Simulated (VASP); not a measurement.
# Zn (P6_3/mmc) in VASP: single point with LDA

Aim: the single point of Zn with LDA.

Everything below comes from runs of VASP 6.6.1. Logs are shortened: lines on timing, memory, paths and dates and some standing lists are left out, and cuts for length are marked.

### 1 The cell of the first run

Symmetry: P6_3/mmc, No. 194, hexagonal system. The conventional cell has a = 2.456 Å, b = 2.456 Å, c = 4.041 Å, α = 90.00°, β = 90.00°, γ = 120.00°. Within 3.2 Å of Zn (site symmetry -6m2) lie 12 Zn at 2.46 to 2.47 Å.

### 2 Single point, LDA

INCAR reads:

```
  PREC = Accurate
  ENCUT = 500
  EDIFF = 1E-6
  ISMEAR = -1
  SIGMA = 0.08
  LREAL = F
  LASPH = T
  NELM = 120
  ALGO = Normal
  ISIF = 2
  LWAVE = F
  LCHARG = F
  NBANDS = 19
  GGA_COMPAT = F
```

KPOINTS reads:

```
regular mesh
0
Gamma
  18 18 10
```

POSCAR reads:

```
Zn
1.0
    2.4556877756      0.0000000000      0.0000000000
   -1.2278438878      2.1266879975      0.0000000000
    0.0000000000      0.0000000000      4.0409174290
Zn
2
Direct
    0.3333333333      0.6666666667      0.2500000000
    0.6666666667      0.3333333333      0.7500000000
```

Potentials or basis: VASP PAW LDA potentials, release 64 (Zn).

On the command line:

```sh
> cat potpaw_LDA.64/Zn/POTCAR > POTCAR
> mpirun -np 1 vasp_std > vasp.out
```

OUTCAR:

```text
PREC = Accurate
   ENCUT = 500
   EDIFF = 1E-6
   ISMEAR = -1
   LREAL = F
   LASPH = T
   NELM = 120
   ISIF = 2

 ion  position               nearest neighbor table
   1  0.333  0.667  0.250-   2 2.47   2 2.47   2 2.47   2 2.47   2 2.47   2 2.47
   2  0.667  0.333  0.750-   1 2.47   1 2.47   1 2.47   1 2.47   1 2.47   1 2.47

  LATTYP: Found a hexagonal cell.
 ALAT       =     2.4556877756
 C/A-ratio  =     1.6455338782

  Lattice vectors:

 A1 = (   2.4556877756,   0.0000000000,   0.0000000000)
 A2 = (  -1.2278438878,   2.1266879975,   0.0000000000)
 A3 = (   0.0000000000,   0.0000000000,   4.0409174290)

Analysis of symmetry for initial positions (statically):
=====================================================================
 Subroutine PRICEL returns:
 Original cell was already a primitive cell.

 Routine SETGRP: Setting up the symmetry group for a
 hexagonal supercell.

 Subroutine GETGRP returns: Found 24 space group operations
 (whereof 12 operations were pure point group operations)
 out of a pool of 24 trial point group operations.

The static configuration has the point symmetry D_3d.
 The point group associated with its full space group is D_6h.

Analysis of symmetry for dynamics (positions and initial velocities):
=====================================================================
 Subroutine PRICEL returns:
 Original cell was already a primitive cell.

 Routine SETGRP: Setting up the symmetry group for a
 hexagonal supercell.

 Subroutine GETGRP returns: Found 24 space group operations
 (whereof 12 operations were pure point group operations)
 out of a pool of 24 trial point group operations.

The dynamic configuration has the point symmetry D_3d.
 The point group associated with its full space group is D_6h.

 Subroutine INISYM returns: Found 24 space group operations
 (whereof 12 operations are pure point group operations),
 and found     1 'primitive' translations

----------------------------------------------------------------------------------------

                                     Primitive cell

  volume of cell :      21.1036

  direct lattice vectors                    reciprocal lattice vectors
     2.455687776  0.000000000  0.000000000     0.407217892  0.235107360  0.000000000
    -1.227843888  2.126687997  0.000000000     0.000000000  0.470214719  0.000000000
     0.000000000  0.000000000  4.040917429     0.000000000  0.000000000  0.247468556

  length of vectors
     2.455687776  2.455687776  4.040917429     0.470214719  0.470214719  0.247468556

  position of ions in fractional coordinates (direct lattice)
     0.333333333  0.666666667  0.250000000
     0.666666667  0.333333333  0.750000000

  ion indices of the primitive-cell ions
   primitive index   ion index
                 1           1
                 2           2

----------------------------------------------------------------------------------------

 KPOINTS: regular mesh

Automatic generation of k-mesh.
 Grid dimensions read from file:
 generate k-points for:   18   18   10

 Generating k-lattice:

  Cartesian coordinates                     Fractional coordinates (reciprocal lattice)
     0.022623216  0.013061520  0.000000000     0.055555556  0.000000000  0.000000000
     0.000000000  0.026123040  0.000000000     0.000000000  0.055555556  0.000000000
     0.000000000  0.000000000  0.024746856     0.000000000  0.000000000  0.100000000

  Length of vectors
     0.026123040  0.026123040  0.024746856

  Shift w.r.t. Gamma in fractional coordinates (k-lattice)
     0.000000000  0.000000000  0.000000000

 Subroutine IBZKPT returns following result:
 ===========================================

 Found    222 irreducible k-points:

 Following reciprocal coordinates:
            Coordinates               Weight
  0.000000  0.000000  0.000000      1.000000
  0.055556 -0.000000  0.000000      6.000000
  0.111111 -0.000000  0.000000      6.000000
  0.166667 -0.000000  0.000000      6.000000
  0.222222  0.000000  0.000000      6.000000
  0.277778  0.000000  0.000000      6.000000
[... 16 lines left out ...]
  0.333333  0.111111  0.000000     12.000000
  0.388889  0.111111  0.000000     12.000000
 [... further k-points ...]
   k-points           NKPTS =    222   k-points in BZ     NKDIM =    222   number of bands    NBANDS=     19
   number of dos      NEDOS =    301   number of ions     NIONS =      2
   total plane-waves  NPLWV =   9720
   dimension x,y,z NGX =    18 NGY =   18 NGZ =   30
   dimension x,y,z NGXF=    36 NGYF=   36 NGZF=   60
   ions per type =               2
   NGX,Y,Z   is equivalent  to a cutoff of  12.19, 12.19, 12.34 a.u.
   NGXF,Y,Z  is equivalent  to a cutoff of  24.37, 24.37, 24.68 a.u.
 SYSTEM =  unknown system
   PREC   = accura    normal or accurate (medium, high low for compatibility)
   ISTART =      0    job   : 0-new  1-cont  2-samecut
   ICHARG =      2    charge: 1-file 2-atom 10-const
   ISPIN  =      1    spin polarized calculation?
   LNONCOLLINEAR =      F non collinear calculations
   LSORBIT =      F    spin-orbit coupling
   LASPH  =      T    aspherical Exc in radial PAW
   ENCUT  =  500.0 eV  36.75 Ry    6.06 a.u.   4.48  4.48  7.37*2*pi/ulx,y,z
   NELM   =    120;   NELMIN=  2; NELMDL= -5     # of ELM steps
   EDIFF  = 0.1E-05   stopping-criterion for ELM
   LREAL  =      F    real-space projection
   EDIFFG = 0.1E-04   stopping-criterion for IOM
   NSW    =      0    number of steps for IOM
   IBRION =     -1    ionic relax: 0-MD 1-quasi-New 2-CG
   NFREE  =      0    steps in history (QN), initial steepest desc. (CG)
   ISIF   =      2    stress and relaxation
   ISYM   =      2    0-nonsym 1-usesym 2-fastsym
   POTIM  = 0.5000    time-step for ionic-motion
   TEBEG  =    0.0;   TEEND  =   0.0 temperature during run
   PSTRESS=    0.0 pullay stress
   NELECT =      24.0000    total number of electrons
   NUPDOWN=      -1.0000    fix difference up-down
   EMIN   =  10.00;   EMAX   =-10.00  energy-range for DOS
   EFERMI =   0.00;   METHOD = LEGACY
   ISMEAR =    -1;   SIGMA  =   0.08  broadening in eV -4-tet -1-fermi 0-gaus
   EFERMI_NEDOS =   21; number of points for ismear=-14 and -15
   IALGO  =     38    algorithm
   IMIX   =      4    mixing-type and parameters
     AMIX     =   0.40;   BMIX     =  1.00
     AMIX_MAG =   1.60;   BMIX_MAG =  1.00
  volume/ion in A,a.u.               =      10.55        71.21
  Fermi-wavevector in a.u.,A,eV,Ry     =   1.708807  3.229176 39.729290  2.920020
  Thomas-Fermi vector in A             =   2.787407
   LORBIT       =      0    0 simple, 1 ext, 2 COOP (PROOUT), +10 PAW based schemes
   GGA     = CA    functional components
   LHFCALC =     F    Hartree Fock is set to
   AEXX    =    0.0000 exact exchange contribution
   IVDW    =     0    specifies the selected vdW correction
   LEPSILON=     F    determine dielectric tensor
   LRPA    =     F    only Hartree local field effects (RPA)
 non-spin polarized calculation
  energy-cutoff  :      500.00
  volume of cell :       21.10
 maximum number of plane-waves:       555
 NGX is ok and might be reduce to    18

 number of electron      24.0000050 magnetization

 Free energy of the ion-electron system (eV)
  ---------------------------------------------------
  ext. energy  EPLUGINS =         0.00000000
  ---------------------------------------------------
  free energy    TOTEN  =        -3.08497069 eV

  energy without entropy =       -3.08111295  energy(sigma->0) =       -3.08304182

 E-fermi :   6.5192     XC(G=0): -13.9886

 val. band max:        6.4163914382   @ k =   0.1111  -0.0000   0.1000
 cond. band min:       6.5841381488   @ k =   0.2778   0.0000   0.0000
 fundamental gap:      0.1677467106
 Fermi energy:         6.5191977347

 k-point     1 :       0.0000    0.0000    0.0000
  band No.  band energies     occupation
      1      -7.6869      2.00000
      2      -4.5100      2.00000
      3      -3.0080      2.00000
      4      -2.9134      2.00000
      5      -2.9134      2.00000
      6      -2.7407      2.00000
[... 11 lines left out ...]
     18      27.6526      0.00000
     19      28.6578      0.00000

 k-point     2 :       0.0556   -0.0000    0.0000
  band No.  band energies     occupation
      1      -7.5792      2.00000
      2      -4.4600      2.00000
      3      -3.0458      2.00000
      4      -2.8796      2.00000
      5      -2.8791      2.00000
      6      -2.7547      2.00000
[... 11 lines left out ...]
     18      28.9671      0.00000
     19      29.1691      0.00000

 k-point     3 :       0.1111   -0.0000    0.0000
  band No.  band energies     occupation
      1      -7.2602      2.00000
      2      -4.3223      2.00000
      3      -3.1246      2.00000
      4      -2.8331      2.00000
      5      -2.7790      2.00000
      6      -2.7624      2.00000
[... 11 lines left out ...]
     18      29.2678      0.00000
     19      29.4661      0.00000

 k-point     4 :       0.1667   -0.0000    0.0000
  band No.  band energies     occupation
      1      -6.7449      2.00000
      2      -4.1391      2.00000
      3      -3.2096      2.00000
      4      -2.8744      2.00000
      5      -2.8620      2.00000
      6      -2.6494      2.00000
[... 11 lines left out ...]
     18      27.1771      0.00000
     19      29.6411      0.00000

 k-point     5 :       0.2222    0.0000    0.0000
  band No.  band energies     occupation
      1      -6.0691      2.00000
      2      -3.9943      2.00000
      3      -3.2436      2.00000
      4      -3.1765      2.00000
      5      -2.9152      2.00000
      6      -2.7001      2.00000
[... 11 lines left out ...]
     18      24.9296      0.00000
     19      28.9589      0.00000
[... 334 lines left out ...]
      2      -3.8472      2.00000
      3      -3.5005      2.00000
      4      -3.3497      2.00000
      5      -2.9054      2.00000
      6      -2.8717      2.00000
[... 11 lines left out ...]
     18      24.3401      0.00000
     19      25.0201      0.00000

 k-point    22 :       0.2778    0.1111    0.0000
  band No.  band energies     occupation
      1      -4.4566      2.00000
      2      -3.9237      2.00000
      3      -3.7066      2.00000
      4      -3.1744      2.00000
      5      -2.9615      2.00000
      6      -2.7975      2.00000
[... 11 lines left out ...]
     18      23.6483      0.00000
     19      24.2320      0.00000

 k-point    23 :       0.3333    0.1111    0.0000
  band No.  band energies     occupation
      1      -4.1629      2.00000
      2      -4.0113      2.00000
      3      -3.8562      2.00000
      4      -2.9936      2.00000
      5      -2.9009      2.00000
      6      -2.7383      2.00000
[... 11 lines left out ...]
     18      23.1516      0.00000
     19      23.6405      0.00000

 k-point    24 :       0.3889    0.1111    0.0000
  band No.  band energies     occupation
      1      -4.1154      2.00000
      2      -4.0349      2.00000
      3      -3.9463      2.00000
      4      -3.0043      2.00000
      5      -2.8040      2.00000
      6      -2.6890      2.00000
[... 11 lines left out ...]
     18      22.8524      0.00000
     19      23.2738      0.00000

 [... further k-points ...]

------------------------ aborting loop because EDIFF is reached ----------------------------------------

  FORCE on cell =-STRESS in cart. coord.  units (eV):
  Direction    XX          YY          ZZ          XY          YZ          ZX
  --------------------------------------------------------------------------------------
  -------------------------------------------------------------------------------------
  Total        6.1569566      6.1569566      6.1433758      0.0000000      0.0000000      0.0000000
  in kB      467.4334337    467.4334337    466.4023851      0.0000000      0.0000000      0.0000000
  external PRESSURE =     467.0897509 kB  Pullay stress =       0.0000000 kB

 VOLUME and BASIS-vectors are now :
 -----------------------------------------------------------------------------
  energy-cutoff  :      500.00
  volume of cell :       21.10
      direct lattice vectors                 reciprocal lattice vectors
     2.455687776  0.000000000  0.000000000     0.407217892  0.235107360  0.000000000
    -1.227843888  2.126687997  0.000000000     0.000000000  0.470214719  0.000000000
     0.000000000  0.000000000  4.040917429     0.000000000  0.000000000  0.247468556

 POSITION                                       TOTAL-FORCE (eV/Angst)
 -----------------------------------------------------------------------------------
     -0.00000      1.41779      1.01023         0.000000      0.000000      0.000000
      1.22784      0.70890      3.03069        -0.000000     -0.000000      0.000000
 -----------------------------------------------------------------------------------
    total drift:                                0.000000     -0.000000      0.000000

  FREE ENERGIE OF THE ION-ELECTRON SYSTEM (eV)
  ---------------------------------------------------
  free  energy   TOTEN  =        -3.0849706944 eV

  energy  without entropy=       -3.0811129544  energy(sigma->0) =       -3.08304182
```

Run time: 48 s. Hardware: 1 thread of Intel Xeon 8481C, shared host; peak memory 0.18 GiB.

Results:

| Property | Result |
| --- | --- |
| Free energy | -3.0850 eV |
| Pressure | 46.7 GPa |
| Band gap on the k mesh | zero (bands 12 and 13 overlap by 2.80 eV) |

Levels at points of the mesh, in eV from the Fermi level:
| k point | band 9 | band 10 | band 11 | band 12 | band 13 | band 14 | band 15 | band 16 |
| --- | --- | --- | --- | --- | --- | --- | --- | --- |
| (0.00, 0.00, 0.00) | -8.99 | -8.31 | -8.31 | -5.23 | -1.24 | 19.21 | 19.21 | 19.90 |
| (0.50, 0.00, 0.00) | -8.20 | -8.12 | -4.94 | -3.41 | 3.84 | 4.25 | 6.86 | 7.11 |
| (0.00, 0.00, 0.50) | -8.52 | -8.52 | -8.52 | -8.52 | 8.71 | 8.71 | 20.70 | 20.70 |
| (0.50, 0.00, 0.50) | -8.16 | -8.16 | -3.79 | -3.79 | 0.23 | 0.23 | 13.11 | 13.11 |

Caveat: the cell stands under pressure.

The gap in the log of VASP goes by the Fermi energy; the results here count the filled bands.